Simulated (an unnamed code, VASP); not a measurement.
## Two plane-wave programs on MgO

```
CELL_PARAMETERS angstrom
3.20800 0.00000 0.00000
-1.60400 2.77821 0.00000
0.00000 0.00000 28.00000
ATOMIC_POSITIONS crystal
Mg 0.33333 0.66667 0.50000
O 0.66667 0.33333 0.50000
```

Alike in both runs: task single point; functional LDA; k mesh 9 × 9 × 1; occupations gaussian, width 0.02 eV; no spin polarisation.

|  | VASP | unnamed code |
| --- | --- | --- |
| version | VASP 6.6.1 | unnamed code |
| potentials or method | VASP PAW LDA potentials, release 64 (Mg, O), cutoff 520 eV | scalar-relativistic, plane waves, PAW |
| valence electrons in the cell | 8 | 16 |

```tsv
	VASP	unnamed code	unnamed code less VASP
gap on the k mesh at the Fermi level (eV)	3.60	3.61	+0.003
least direct gap on the mesh (eV)	3.89	3.88	-0.002
```

LDA's correlation is that of Perdew and Zunger in VASP and of Perdew and Wang (1992) in the unnamed code. VASP's potentials hold 8 valence electrons a cell and the unnamed code's 16, so a difference there can come from the potentials and not from the codes.

Cost of the runs:

|  | VASP | unnamed code |
| --- | --- | --- |
| wall time | not given | 0.63 s |
| run on | 1 core | 4 threads |
| processor | Intel Xeon Platinum 8175M (Skylake/Cascade Lake) | Intel Xeon 6975P-C (Granite Rapids) |
| launch command | `mpirun -np 1 vasp_std > vasp.out` | `dft run input.yaml --threads 4 --pin off --max-ram 12288MiB --backend cpu --events-out ev --progress --plain --runs-dir out` |

Each time is that of a single run on a host shared with other jobs, which can slow it. A run may also have computed things that aren't shown. The unnamed code was a development build. These times show the scale of the cost.
